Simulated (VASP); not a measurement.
# TiN (Fm-3m) in VASP: notebook

The runs below take TiN through single point, relaxation of cell and atoms, with r2SCAN.

Everything below comes from runs of VASP 6.6.1. Logs are shortened: lines on timing, memory, paths and dates and some standing lists are left out, and cuts for length are marked.

## Step 1: The cell of the first run

The structure is cubic, space group Fm-3m (No. 225). Conventional cell: a = 4.184 Å, b = 4.184 Å, c = 4.184 Å, α = 90.00°, β = 90.00°, γ = 90.00°. Within 2.8 Å of Ti (site symmetry m-3m) lie 6 N at 2.09 Å. Within 2.8 Å of N (site symmetry m-3m) lie 6 Ti at 2.09 Å.

## Step 2: Single point, r2SCAN

POSCAR reads:

```
TiN
1.0
    0.0000000000      2.0919867914      2.0919867914
    2.0919867914      0.0000000000      2.0919867914
    2.0919867914      2.0919867914      0.0000000000
Ti N
1 1
Direct
    0.0000000000      0.0000000000      0.0000000000
    0.5000000000      0.5000000000      0.5000000000
```

INCAR.step1 reads:

```
SYSTEM = TiN
PREC = Accurate
ENCUT = 520
ISMEAR = 0
SIGMA = 0.1
LREAL = .False.
LASPH = .True.
NELM = 60
NBANDS = 16
GGA = PE
ALGO = Normal
EDIFF = 1E-4
LWAVE = .True.
LCHARG = .False.
```

INCAR.step2 reads:

```
SYSTEM = TiN
PREC = Accurate
ENCUT = 520
EDIFF = 1E-6
ISMEAR = 0
SIGMA = 0.1
LREAL = .False.
LASPH = .True.
NELM = 60
ALGO = Normal
ISIF = 2
LWAVE = .False.
LCHARG = .False.
METAGGA = R2SCAN
LMIXTAU = .True.
NBANDS = 16
ISTART = 1
```

KPOINTS reads:

```
regular mesh
0
Gamma
  16 16 16
  0 0 0
```

Potentials or basis: VASP PAW PBE potentials, release 64 (Ti_sv, N).

Run with:

```console
> cat potpaw_PBE.64/Ti_sv/POTCAR potpaw_PBE.64/N/POTCAR > POTCAR
> cp INCAR.step1 INCAR
> mpirun -np 1 vasp_std > vasp.out
> cp INCAR.step2 INCAR
> mpirun -np 1 vasp_std > vasp.out
```

OUTCAR:

```text
SYSTEM = TiN
   PREC = Accurate
   ENCUT = 520
   EDIFF = 1E-6
   ISMEAR = 0
   LREAL = .False.
   LASPH = .True.
   NELM = 60
   ISIF = 2
   METAGGA = R2SCAN
   ISTART = 1

 ion  position               nearest neighbor table
   1  0.000  0.000  0.000-   2 2.09   2 2.09   2 2.09   2 2.09   2 2.09   2 2.09
   2  0.500  0.500  0.500-   1 2.09   1 2.09   1 2.09   1 2.09   1 2.09   1 2.09

  LATTYP: Found a face centered cubic cell.
 ALAT       =     4.1839735828

  Lattice vectors:

 A1 = (   0.0000000000,   2.0919867914,   2.0919867914)
 A2 = (   2.0919867914,   0.0000000000,   2.0919867914)
 A3 = (   2.0919867914,   2.0919867914,   0.0000000000)

Analysis of symmetry for initial positions (statically):
=====================================================================
 Subroutine PRICEL returns:
 Original cell was already a primitive cell.

 Routine SETGRP: Setting up the symmetry group for a
 face centered cubic supercell.

 Subroutine GETGRP returns: Found 48 space group operations
 (whereof 48 operations were pure point group operations)
 out of a pool of 48 trial point group operations.

The static configuration has the point symmetry O_h .

Analysis of symmetry for dynamics (positions and initial velocities):
=====================================================================
 Subroutine PRICEL returns:
 Original cell was already a primitive cell.

 Routine SETGRP: Setting up the symmetry group for a
 face centered cubic supercell.

 Subroutine GETGRP returns: Found 48 space group operations
 (whereof 48 operations were pure point group operations)
 out of a pool of 48 trial point group operations.

The dynamic configuration has the point symmetry O_h .

 Subroutine INISYM returns: Found 48 space group operations
 (whereof 48 operations are pure point group operations),
 and found     1 'primitive' translations

----------------------------------------------------------------------------------------

                                     Primitive cell

  volume of cell :      18.3108

  direct lattice vectors                    reciprocal lattice vectors
     0.000000000  2.091986791  2.091986791    -0.239007245  0.239007245  0.239007245
     2.091986791  0.000000000  2.091986791     0.239007245 -0.239007245  0.239007245
     2.091986791  2.091986791  0.000000000     0.239007245  0.239007245 -0.239007245

  length of vectors
     2.958516093  2.958516093  2.958516093     0.413972692  0.413972692  0.413972692

  position of ions in fractional coordinates (direct lattice)
     0.000000000  0.000000000  0.000000000
     0.500000000  0.500000000  0.500000000

[... 79 lines left out ...]
   NSW    =      0    number of steps for IOM
   IBRION =     -1    ionic relax: 0-MD 1-quasi-New 2-CG
   NFREE  =      0    steps in history (QN), initial steepest desc. (CG)
   ISIF   =      2    stress and relaxation
   ISYM   =      2    0-nonsym 1-usesym 2-fastsym
   POTIM  = 0.5000    time-step for ionic-motion
   TEBEG  =    0.0;   TEEND  =   0.0 temperature during run
   PSTRESS=    0.0 pullay stress
   NELECT =      17.0000    total number of electrons
   NUPDOWN=      -1.0000    fix difference up-down
   EMIN   =  10.00;   EMAX   =-10.00  energy-range for DOS
   EFERMI =   0.00;   METHOD = LEGACY
   ISMEAR =     0;   SIGMA  =   0.10  broadening in eV -4-tet -1-fermi 0-gaus
   EFERMI_NEDOS =   21; number of points for ismear=-14 and -15
   IALGO  =     38    algorithm
   IMIX   =      4    mixing-type and parameters
     AMIX     =   0.40;   BMIX     =  1.00
     AMIX_MAG =   1.60;   BMIX_MAG =  1.00
  volume/ion in A,a.u.               =       9.16        61.78
  Fermi-wavevector in a.u.,A,eV,Ry     =   1.597064  3.018013 34.703183  2.550612
  Thomas-Fermi vector in A             =   2.694728
   LORBIT       =      0    0 simple, 1 ext, 2 COOP (PROOUT), +10 PAW based schemes
   METAGGA = R2SCAN    functional components
   LHFCALC =     F    Hartree Fock is set to
   AEXX    =    0.0000 exact exchange contribution
   IVDW    =     0    specifies the selected vdW correction
   LEPSILON=     F    determine dielectric tensor
   LRPA    =     F    only Hartree local field effects (RPA)
 non-spin polarized calculation
 Gauss-broadening in eV      SIGMA  =   0.10
  energy-cutoff  :      520.00
  volume of cell :       18.31
 maximum number of plane-waves:       531
 NGX is ok and might be reduce to    24

 number of electron      16.9999997 magnetization

 Free energy of the ion-electron system (eV)
  ---------------------------------------------------
  ext. energy  EPLUGINS =         0.00000000
  ---------------------------------------------------
  free energy    TOTEN  =       -25.98748762 eV

  energy without entropy =      -25.98258277  energy(sigma->0) =      -25.98503519

 E-fermi :  12.2315     XC(G=0): -14.1331

 val. band max:       12.1924768408   @ k =   0.1250   0.0000   0.0000
 cond. band min:      12.2377448657   @ k =  -0.3125   0.4375   0.1250
 fundamental gap:      0.0452680249
 Fermi energy:        12.2314949514

 k-point     1 :       0.0000    0.0000    0.0000
  band No.  band energies     occupation
      1     -48.0819      2.00000
      2     -22.9873      2.00000
      3     -22.9872      2.00000
      4     -22.9872      2.00000
      5      -6.2958      2.00000
      6       9.7800      2.00000
[... 433 lines left out ...]
      3     -23.0057      2.00000
      4     -22.9879      2.00000
      5      -6.0802      2.00000
      6       8.6719      2.00000
[... 8 lines left out ...]
     15      26.3661      0.00000
     16      32.3905      0.00000

 [... further k-points ...]

------------------------ aborting loop because EDIFF is reached ----------------------------------------

  FORCE on cell =-STRESS in cart. coord.  units (eV):
  Direction    XX          YY          ZZ          XY          YZ          ZX
  --------------------------------------------------------------------------------------
  -------------------------------------------------------------------------------------
  Total        1.4488115      1.4488115      1.4488115     -0.0000000     -0.0000000      0.0000000
  in kB      126.7697563    126.7697563    126.7697563     -0.0000000     -0.0000000      0.0000000
  external PRESSURE =     126.7697563 kB  Pullay stress =       0.0000000 kB

 VOLUME and BASIS-vectors are now :
 -----------------------------------------------------------------------------
  energy-cutoff  :      520.00
  volume of cell :       18.31
      direct lattice vectors                 reciprocal lattice vectors
     0.000000000  2.091986791  2.091986791    -0.239007245  0.239007245  0.239007245
     2.091986791  0.000000000  2.091986791     0.239007245 -0.239007245  0.239007245
     2.091986791  2.091986791  0.000000000     0.239007245  0.239007245 -0.239007245

 POSITION                                       TOTAL-FORCE (eV/Angst)
 -----------------------------------------------------------------------------------
      0.00000      0.00000      0.00000        -0.000000     -0.000000     -0.000000
      2.09199      2.09199      2.09199         0.000000      0.000000      0.000000
 -----------------------------------------------------------------------------------
    total drift:                                0.000000     -0.000000     -0.000000

  FREE ENERGIE OF THE ION-ELECTRON SYSTEM (eV)
  ---------------------------------------------------
  free  energy   TOTEN  =       -25.9874876163 eV

  energy  without entropy=      -25.9825827667  energy(sigma->0) =      -25.98503519
```

OUTCAR.step1:

```text
SYSTEM = TiN
   PREC = Accurate
   ENCUT = 520
   ISMEAR = 0
   LREAL = .False.
   LASPH = .True.
[... 678 lines left out ...]
      0.00000      0.00000      0.00000        -0.000000      0.000000     -0.000000
      2.09199      2.09199      2.09199         0.000000      0.000000      0.000000
 -----------------------------------------------------------------------------------
    total drift:                                0.000000     -0.000000     -0.000000

  FREE ENERGIE OF THE ION-ELECTRON SYSTEM (eV)
  ---------------------------------------------------
  free  energy   TOTEN  =       -19.6015046171 eV

  energy  without entropy=      -19.5965035057  energy(sigma->0) =      -19.59900406
```

It took 1.9 min on 1 thread of Intel Xeon Platinum 8259CL at 2.50GHz (Skylake/Cascade Lake), shared host; peak memory 0.18 GiB.

Results:

```yaml
Free_energy: -25.9875 eV
Pressure: 12.7 GPa
Band_gap_on_the_k_mesh: zero (an odd number of electrons rules out a gap without spin polarisation)
```

Caveat: the cell stands under pressure; the PAW data sets were made with another functional, which shifts forces and pressure a little; an odd number of electrons without spin polarisation forces a metal; a magnetic or distorted state may lie lower.

## Step 3: Single point, r2SCAN

This run uses another cell than the first one, of 9.48 Å³/atom.

POSCAR reads:

```
TiN
1.0
    0.0000000000      2.1162502804      2.1162502804
    2.1162502804      0.0000000000      2.1162502804
    2.1162502804      2.1162502804      0.0000000000
Ti N
1 1
Direct
    0.0000000000      0.0000000000      0.0000000000
    0.5000000000      0.5000000000      0.5000000000
```

INCAR.step1 reads:

```
SYSTEM = TiN
ALGO = Normal ; EDIFF = 1E-4
ENCUT = 520 ; GGA = PE
ISMEAR = 0 ; LASPH = .True.
LCHARG = .False. ; LREAL = .False.
LWAVE = .True. ; NBANDS = 16
NELM = 80 ; PREC = Accurate
SIGMA = 0.1
```

INCAR.step2 reads:

```
SYSTEM = TiN
ALGO = Normal ; EDIFF = 1E-7
ENCUT = 520 ; ISIF = 2
ISMEAR = 0 ; ISTART = 1
LASPH = .True. ; LCHARG = .False.
LMIXTAU = .True. ; LREAL = .False.
LWAVE = .False. ; METAGGA = R2SCAN
NBANDS = 16 ; NELM = 80
PREC = Accurate ; SIGMA = 0.1
```

KPOINTS reads:

```
k-points
0
Gamma
  16 16 16
  0 0 0
```

Potentials or basis: VASP PAW PBE potentials, release 64 (Ti_sv, N).

Run with:

```console
> cat potpaw_PBE.64/Ti_sv/POTCAR potpaw_PBE.64/N/POTCAR > POTCAR
> cp INCAR.step1 INCAR
> mpirun -np 1 vasp_std > vasp.out
> cp INCAR.step2 INCAR
> mpirun -np 1 vasp_std > vasp.out
```

It took 2.4 min on 1 thread of Intel Xeon Platinum 8259CL at 2.50GHz (Skylake/Cascade Lake), shared host; peak memory 0.17 GiB.

Results (log left out):

| Property | Result |
| --- | --- |
| Free energy | -26.0165 eV |
| Pressure | 1.5 GPa |
| Band gap on the k mesh | zero (an odd number of electrons rules out a gap without spin polarisation) |

Levels at points of the mesh, in eV from the Fermi level:
| k point | band 5 | band 6 | band 7 | band 8 | band 9 | band 10 | band 11 | band 12 |
| --- | --- | --- | --- | --- | --- | --- | --- | --- |
| (0.00, 0.00, 0.00) | -18.31 | -2.40 | -2.40 | -2.40 | -0.63 | -0.63 | -0.63 | 0.58 |
| (0.50, 0.00, 0.00) | -15.84 | -8.55 | -5.95 | -5.95 | 1.74 | 1.74 | 2.45 | 5.97 |
| (0.50, 0.50, 0.00) | -16.94 | -6.29 | -3.63 | -3.63 | -3.13 | 1.67 | 2.46 | 2.46 |

Caveat: the PAW data sets were made with another functional, which shifts forces and pressure a little; an odd number of electrons without spin polarisation forces a metal; a magnetic or distorted state may lie lower.

## Step 4: Relaxation of cell and atoms, r2SCAN, target pressure 11 GPa, at which the enthalpy is minimised

This run uses another cell than the first one, of 9.18 Å³/atom.

POSCAR reads:

```
TiN
1.0
    0.0000000000      2.0940452319      2.0940452319
    2.0940452319      0.0000000000      2.0940452319
    2.0940452319      2.0940452319      0.0000000000
Ti N
1 1
Direct
    0.0000000000      0.0000000000      0.0000000000
    0.5000000000      0.5000000000      0.5000000000
```

INCAR.step1 reads:

```
  PREC = Accurate
  ENCUT = 600
  ISMEAR = 0
  SIGMA = 0.1
  LREAL = F
  LASPH = T
  NELM = 60
  GGA = PE
  ALGO = Normal
  EDIFF = 1E-4
  LWAVE = T
  LCHARG = F
```

INCAR.step2 reads:

```
  PREC = Accurate
  ENCUT = 600
  EDIFF = 1E-7
  ISMEAR = 0
  SIGMA = 0.1
  LREAL = F
  LASPH = T
  NELM = 60
  ALGO = Normal
  ISIF = 3
  LWAVE = F
  LCHARG = F
  METAGGA = R2SCAN
  LMIXTAU = T
  IBRION = 2
  NSW = 80
  EDIFFG = -0.005
  PSTRESS = 110.0
  ISTART = 1
```

KPOINTS reads:

```
Automatic mesh
0
Gamma
  16 16 16
```

Run with:

```console
> cat potpaw_PBE.64/Ti_sv/POTCAR potpaw_PBE.64/N/POTCAR > POTCAR
> cp INCAR.step1 INCAR
> mpirun -np 1 vasp_std > vasp.out
> cp INCAR.step2 INCAR
> mpirun -np 1 vasp_std > vasp.out
```

It took 4.2 min on 1 thread of Intel Xeon Platinum 8259CL at 2.50GHz (Skylake/Cascade Lake), shared host; peak memory 0.18 GiB.

It converged, with:

- Free energy: -25.9949 eV
- Relaxed volume: 9.20 Å³/atom
- Relaxed cell: a = 2.964 Å, b = 2.964 Å, c = 2.964 Å, α = 60.00°, β = 60.00°, γ = 60.00°
- Space group after relaxing (to 0.1 Å): Fm-3m (No. 225)
- Energy change on relaxing (the run minimises the enthalpy): -1.5 meV/atom
- Ionic steps: 3
- Pressure after relaxing: 11.0 GPa
- Band gap on the k mesh: zero (an odd number of electrons rules out a gap without spin polarisation)

The path:
| step | energy change (eV) | largest force (eV/Å) | pressure (GPa) | volume (Å³) |
| --- | --- | --- | --- | --- |
| 1 | 0.0000 | 0.0000 | 11.78 | 18.36 |
| 2 | -0.0080 | 0.0000 | 9.61 | 18.48 |
| 3 | -0.0030 | 0.0000 | 11.00 | 18.41 |

Final structure:
```
Ti N
1.0
     0.00000    2.09564    2.09564
     2.09564    0.00000    2.09564
     2.09564    2.09564    0.00000
Ti N
1 1
Cartesian
  0.0000 0.0000 0.0000
  2.0956 2.0956 2.0956
```

Levels at points of the mesh, in eV from the Fermi level:
| k point | band 4 | band 5 | band 6 | band 7 | band 8 | band 9 | band 10 | band 11 | band 12 |
| --- | --- | --- | --- | --- | --- | --- | --- | --- | --- |
| (0.00, 0.00, 0.00) | -35.23 | -18.49 | -2.44 | -2.44 | -2.44 | -0.66 | -0.66 | -0.66 | 0.61 |
| (0.50, 0.00, 0.00) | -35.29 | -15.90 | -8.75 | -6.12 | -6.12 | 1.83 | 1.83 | 2.57 | 6.22 |
| (0.50, 0.50, 0.00) | -35.47 | -17.13 | -6.37 | -3.68 | -3.68 | -3.26 | 1.75 | 2.57 | 2.57 |

Caveat: the cell is relaxed towards a set pressure, so the run minimises the enthalpy, not the energy; the PAW data sets were made with another functional, which shifts forces and pressure a little; an odd number of electrons without spin polarisation forces a metal; a magnetic or distorted state may lie lower.

## Step 5: Relaxation of cell and atoms, r2SCAN

This run uses another cell than the first one, of 9.53 Å³/atom.

POSCAR reads:

```
TiN
1.0
    0.0000000000      2.1200000000      2.1200000000
    2.1200000000      0.0000000000      2.1200000000
    2.1200000000      2.1200000000      0.0000000000
Ti N
1 1
Direct
    0.0000000000      0.0000000000      0.0000000000
    0.5000000000      0.5000000000      0.5000000000
```

INCAR.step1 reads:

```
  ALGO = Normal
  EDIFF = 1E-4
  ENCUT = 600
  GGA = PE
  ISMEAR = 0
  LASPH = T
  LCHARG = F
  LREAL = F
  LWAVE = T
  NELM = 60
  PREC = Accurate
  SIGMA = 0.1
```

INCAR.step2 reads:

```
  ALGO = Normal
  EDIFF = 1E-6
  EDIFFG = -0.005
  ENCUT = 600
  IBRION = 2
  ISIF = 3
  ISMEAR = 0
  ISTART = 1
  LASPH = T
  LCHARG = F
  LMIXTAU = T
  LREAL = F
  LWAVE = F
  METAGGA = R2SCAN
  NELM = 60
  NSW = 80
  PREC = Accurate
  SIGMA = 0.1
```

KPOINTS reads:

```
k-points
0
Gamma
  16 16 16
```

Run with:

```console
> cat potpaw_PBE.64/Ti_sv/POTCAR potpaw_PBE.64/N/POTCAR > POTCAR
> cp INCAR.step1 INCAR
> mpirun -np 1 vasp_std > vasp.out
> cp INCAR.step2 INCAR
> mpirun -np 1 vasp_std > vasp.out
```

It took 96 s on 1 thread of Intel Xeon Platinum 8259CL at 2.50GHz (Skylake/Cascade Lake), shared host; peak memory 0.18 GiB.

The run converged. Its results:

```yaml
Free_energy: -26.0174 eV
Pressure_after_relaxing: 0.1 GPa
Band_gap_on_the_k_mesh: zero (an odd number of electrons rules out a gap without spin polarisation)
```

Final structure:
```
Ti N
1.0
     0.00000    2.12000    2.12000
     2.12000    0.00000    2.12000
     2.12000    2.12000    0.00000
Ti N
1 1
Direct
  0.00000 0.00000 0.00000
  0.50000 0.50000 0.50000
```

Levels at points of the mesh, in eV from the Fermi level:
```tsv
k point	band 5	band 6	band 7	band 8	band 9	band 10	band 11	band 12
(0.00, 0.00, 0.00)	-18.27	-2.39	-2.39	-2.39	-0.62	-0.62	-0.62	0.58
(0.50, 0.00, 0.00)	-15.83	-8.52	-5.92	-5.92	1.73	1.73	2.43	5.93
(0.50, 0.50, 0.00)	-16.91	-6.28	-3.62	-3.62	-3.10	1.66	2.43	2.43
```

Caveat: the relaxation stopped at its first step, so nothing moved; the PAW data sets were made with another functional, which shifts forces and pressure a little; an odd number of electrons without spin polarisation forces a metal; a magnetic or distorted state may lie lower.

## Step 6: The runs side by side

| task | cell | cutoff (eV) | gap on the mesh (eV) | pressure (GPa) |
| --- | --- | --- | --- | --- |
| single point | a = 2.959 Å, angles 60.0°, 2 atoms | 520 | none | 12.7 |
| single point | a = 2.993 Å, angles 60.0°, 2 atoms | 520 | none | 1.5 |
| relaxation of cell and atoms | relaxed to 11 GPa from a = 2.961 Å, angles 60.0°, 2 atoms | 600 | none | 11.0 |
| relaxation of cell and atoms | relaxed from a = 2.998 Å, angles 60.0°, 2 atoms | 600 | none | 0.1 |

Alike in all rows: level r2SCAN; potentials or basis VASP PAW PBE potentials, release 64 (Ti_sv, N); no spin polarisation; k mesh 16 × 16 × 16; smearing gaussian 0.1 eV.

Caveats: the PAW data sets were made with another functional, which shifts forces and pressure a little; an odd number of electrons without spin polarisation forces a metal; a magnetic or distorted state may lie lower; the cell stands under pressure (at least some runs); the cell is relaxed towards a set pressure, so the run minimises the enthalpy, not the energy (at least some runs); the relaxation stopped at its first step, so nothing moved (at least some runs).

Total energies depend on the potentials used, so only differences within one code and one set of settings carry meaning.

The gap in the log of VASP goes by the Fermi energy; the results here count the filled bands.